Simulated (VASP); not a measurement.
Crystal: WS2.

```
W S
1.0
     3.18000    0.00000    0.00000
    -1.59000    2.75396    0.00000
     0.00000    0.00000   12.50000
W S
2 4
Direct
  0.33333 0.66667 0.25000
  0.66667 0.33333 0.75000
  0.33333 0.66667 0.62500
  0.66667 0.33333 0.12500
  0.33333 0.66667 0.87500
  0.66667 0.33333 0.37500
```

* Program: VASP 6.6.1
* Task: relaxation of cell and atoms
* Functional: PBE
* Dispersion: D3(BJ)
* Potentials or basis: VASP PAW PBE potentials, release 64 (W_sv, S)
* Cutoff: 600 eV
* k mesh: 15 × 15 × 4
* Occupations: gaussian, width 0.02 eV
* Spin: no spin polarisation

At the start: pressure -1.5 GPa; volume 18.24 Å³/atom.

**Question.** Where does the relaxation end?

**Answer.** Over 14 steps the energy falls by 5.5 meV/atom and the volume is 17.43 Å³/atom (-4.4 %); space group P6_3/mmc (No. 194, to 0.1 Å) before and after.

The path:
```csv
step,energy change (eV),largest force (eV/Å),pressure (GPa),volume (Å³)
1,0.0000,0.1375,-1.52,109.47
2,-0.0074,0.3293,1.83,106.74
3,-0.0119,0.2557,0.51,107.76
4,-0.0146,0.0714,-0.67,107.53
5,-0.0164,0.0532,-0.22,107.62
6,-0.0201,0.0479,-0.21,107.24
7,-0.0288,0.0339,-0.15,106.08
8,-0.0309,0.0022,0.17,103.77
9,-0.0329,0.0237,0.02,104.81
10,-0.0329,0.0213,0.03,104.67
11,-0.0325,0.0724,-0.38,104.65
12,-0.0330,0.0015,-0.07,104.67
13,-0.0329,0.0054,0.16,104.48
14,-0.0330,0.0009,0.01,104.60
```

Final structure:
```
CELL_PARAMETERS angstrom
3.15416 0.00000 0.00000
-1.57708 2.73158 0.00000
0.00000 0.00000 12.14065
ATOMIC_POSITIONS crystal
W 0.33333 0.66667 0.25000
W 0.66667 0.33333 0.75000
S 0.33333 0.66667 0.62029
S 0.66667 0.33333 0.12029
S 0.33333 0.66667 0.87971
S 0.66667 0.33333 0.37971
```

Cost: the PBE+D3(BJ) cell relaxation behind this (6 atoms in its input) took 73 min on one MPI rank of virtual AMD Turin. The command was `mpirun -np 1 vasp_std > vasp.out`. The host was shared with other jobs.
